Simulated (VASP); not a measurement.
**Co3Sn2: single point with PBEsol**

The system is Co3Sn2.

```
CELL_PARAMETERS angstrom
4.16574 0.00000 0.00000
-2.08287 3.60763 0.00000
0.00000 0.00000 4.99396
ATOMIC_POSITIONS crystal
Co 0.00000 0.00000 0.74614
Co 0.00000 0.00000 0.25386
Co 0.66667 0.33333 0.00000
Sn 0.66667 0.33333 0.50000
Sn 0.33333 0.66667 0.00000
```

- Program: VASP 6.6.1
- Task: single point
- Functional: PBEsol
- Potentials or basis: VASP PAW PBE potentials, release 64 (Co, Sn_d)
- Cutoff: 520 eV
- k mesh: 6 × 6 × 6
- Occupations: gaussian, width 0.1 eV
- Spin: collinear spin, ferromagnetic start
- Starting moments: [1.25, 1.25, 0.55, 0.0, 0.0] μB

* Pressure: -0.2 GPa
* Largest force: 0.005 eV/Å
* Net moment: 2.39 μB per cell
* Site moments: Co +1.03, +0.47 (each value once); Sn -0.05 μB
* Valence electrons inside the program's atomic spheres: Co 8.20, 8.54 (each value once); Sn 12.44, 12.58

Forces on the atoms (eV/Å):
```
Co   0.000  0.000 -0.005
Co   0.000  0.000  0.005
Co   0.000  0.000  0.000
Sn   0.000  0.000  0.000
Sn   0.000  0.000  0.000
```

Stress tensor (GPa, compression positive):
```
-0.26  0.00  0.00
 0.00 -0.26  0.00
 0.00  0.00 -0.10
```

Levels at points of the mesh, in eV from the Fermi level:
Spin up:
| k point | band 26 | band 27 | band 28 | band 29 | band 30 | band 31 | band 32 | band 33 |
| --- | --- | --- | --- | --- | --- | --- | --- | --- |
| (0.00, 0.00, 0.00) | -0.60 | -0.40 | 0.59 | 2.26 | 2.26 | 3.43 | 3.69 | 3.69 |
| (0.50, 0.00, 0.00) | -0.96 | -0.92 | -0.84 | -0.66 | -0.17 | 1.49 | 2.64 | 3.73 |
| (0.00, 0.00, 0.50) | -0.77 | -0.77 | 2.13 | 3.37 | 3.60 | 3.60 | 3.92 | 3.92 |
| (0.50, 0.00, 0.50) | -1.01 | -0.92 | -0.66 | -0.47 | 0.70 | 1.97 | 2.70 | 3.53 |
Spin down:
```tsv
k point	band 23	band 24	band 25	band 26	band 27	band 28	band 29	band 30	band 31	band 32
(0.00, 0.00, 0.00)	-0.10	-0.09	-0.09	0.49	0.49	1.42	2.50	2.50	3.45	4.03
(0.50, 0.00, 0.00)	-0.66	-0.41	-0.31	-0.27	-0.16	0.24	0.42	0.54	1.98	3.06
(0.00, 0.00, 0.50)	-0.75	-0.03	-0.03	-0.01	-0.01	2.16	3.47	3.85	3.85	4.23
(0.50, 0.00, 0.50)	-0.90	-0.75	-0.40	-0.30	-0.13	0.21	0.24	1.40	2.42	2.99
```

Run time: 3 min on 1 thread of Intel(R) Xeon(R) Platinum 8259CL CPU @ 2.50GHz (Skylake/Cascade Lake), with other jobs on the host, peak memory 0.3 GiB.

Caveat: the PAW data sets were made with another functional, which shifts forces and pressure a little; spin-orbit coupling is left out, which moves the levels of the heavy elements.
